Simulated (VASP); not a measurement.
Wanted: the native input for a VASP 6.6.1 run.

```
Task                   : single point
Functional             : PBE
Potentials or basis    : VASP PAW PBE potentials, release 64 (Pa, H)
Cutoff                 : 520 eV
k mesh                 : 6 × 6 × 6
Occupations            : gaussian, width 0.05 eV
Spin                   : collinear spin
Starting moments       : [2.0, 0.0, 0.0] μB
Dipole correction      : no
Further INCAR settings : ALGO = Normal; EDIFF = 1e-06; NBANDS = 18
```

The structure of PaH2 lies in POSCAR:

```
PaH2
1.0
   -2.0031614182      2.0031614182      2.4575370570
    2.0031614182     -2.0031614182      2.4575370570
    2.0031614182      2.0031614182     -2.4575370570
Pa H
1 2
Direct
    0.0000000000      0.0000000000      0.0000000000
    0.7500000000      0.2500000000      0.5000000000
    0.2500000000      0.7500000000      0.5000000000
```

The input as run:

INCAR

```
SYSTEM = PaH2
ALGO = Normal
EDIFF = 1E-6
ENCUT = 520
GGA = PE
ISIF = 2
ISMEAR = 0
ISPIN = 2
LASPH = .TRUE.
LCHARG = .FALSE.
LMAXMIX = 6
LORBIT = 11
LREAL = .FALSE.
LWAVE = .FALSE.
MAGMOM = 2 0 0
NBANDS = 18
NELM = 150
PREC = Accurate
SIGMA = 0.05
```

KPOINTS

```
k-points
0
G
  6 6 6
  0 0 0
```

Potentials or basis: VASP PAW PBE potentials, release 64 (Pa, H).

The run is started by

```sh
$ cat potpaw_PBE.64/Pa/POTCAR potpaw_PBE.64/H/POTCAR > POTCAR
$ mpirun -np 1 vasp_std > vasp.out
```

Results of the run:

| Item | Value |
| --- | --- |
| Pressure | -7.6 GPa |
| Net moment | 1.18 μB per cell |
| Site moments | Pa +0.99; H -0.01 μB |
| Valence electrons inside the program's atomic spheres | Pa 10.46; H 0.56 |

Caveat: the cell stands under tension.

Run time: 36 s on 1 thread of Intel(R) Xeon(R) Platinum 8559C (Emerald Rapids) (shared host), peak memory 0.2 GiB.
